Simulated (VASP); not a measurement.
Al2O3, 10 atoms in the cell. It takes space group R-3c (No. 167, trigonal). Conventional cell: a = 4.808 Å, b = 4.808 Å, c = 13.123 Å, α = 90.00°, β = 90.00°, γ = 120.00°. Al (site symmetry 3) has 6 O at 1.87 to 1.99 Å within 2.5 Å. Within 2.9 Å of O (site symmetry 2) lie 4 Al at 1.87 to 1.99 Å and 12 O at 2.55 to 2.90 Å. 

```yaml
Program: VASP 6.6.1
Task: single point
Functional: PBE
Potentials_or_basis: VASP PAW PBE potentials, release 64 (Al, O)
Cutoff: 600 eV
k_mesh: 7 × 7 × 7
Occupations: gaussian, width 0.01 eV
Spin: no spin polarisation
Dipole_correction: no
Further_INCAR_settings: ALGO = Normal; EDIFF = 1e-06; NBANDS = 35
```

Potentials or basis: VASP PAW PBE potentials, release 64 (Al, O).

Command:

```bash
$ cat potpaw_PBE.64/Al/POTCAR potpaw_PBE.64/O/POTCAR > POTCAR
$ mpirun -np 1 vasp_std > vasp.out
```

Hardware: 1 thread of Intel(R) Xeon(R) Processor (Emerald Rapids), on a shared host.

Problem. How long does it take, and how much memory?

Solution. It took 2.2 min on 1 thread of Intel(R) Xeon(R) Processor (Emerald Rapids), on a shared host, peak memory 0.32 GiB. Counts: scf iterations 13, k points 44.
